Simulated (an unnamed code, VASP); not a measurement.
Two plane-wave programs on Si

```
CELL_PARAMETERS angstrom
-3.32361 3.32361 3.32361
3.32361 -3.32361 3.32361
3.32361 3.32361 -3.32361
ATOMIC_POSITIONS crystal
Si 0.20205 0.20044 0.20300
Si 0.49993 0.00254 0.29916
Si 0.29963 0.50000 0.00103
Si 0.99840 0.29701 0.49681
Si 0.79925 0.79764 0.80020
Si 0.49993 0.00254 0.70196
Si 0.70243 0.50000 0.00103
Si 0.99840 0.69981 0.49681
```

Change from the starting cell: mode 14 (397.8 1/cm) frozen in, largest displacement +0.015 Å.

Alike in both runs: task single point; functional r2SCAN; k mesh 8 × 8 × 8; occupations gaussian, width 0.15 eV; no spin polarisation.

|  | VASP | unnamed code |
| --- | --- | --- |
| version | VASP 6.6.1 | unnamed code |
| potentials or method | VASP PAW PBE potentials, release 64 (Si) | scalar-relativistic, plane waves, PAW |
| plane-wave cutoff (eV) | 520 | 500 |
| valence electrons in the cell | 32 | 32 |

|  | VASP | unnamed code | unnamed code less VASP |
| --- | --- | --- | --- |
| gap on the k mesh at the Fermi level (eV) | none | none | - |
| pressure (GPa) | -0.2 | 0.0 | +0.22 |
| rms of the force components (eV/Å) | 0.118 | 0.118 | +0.0004 |

VASP's potentials were made for PBE, not for r2SCAN. Atom by atom the forces differ by 0.006 eV/Å (rms over components). A gap of «none» marks a metal or a gap that the smearing closes.

Run times:

|  | VASP | unnamed code |
| --- | --- | --- |
| wall time | not given | 31 s |
| run on | 4 cores (one MPI rank each) | 2 threads |
| processor | AMD EPYC 9755 | Intel Xeon 6975P-C (Granite Rapids) |
| launch command | `mpirun -np 4 vasp_std > vasp.out` | `dft run input.yaml --threads 2 --pin off --max-ram 5120MiB --backend cpu --events-out ev --progress --plain --runs-dir out` |

Each run was timed once on a host shared with other jobs, which can slow it. A run may also have computed things that aren't shown. The unnamed code was a development build. These times show the scale of the cost.
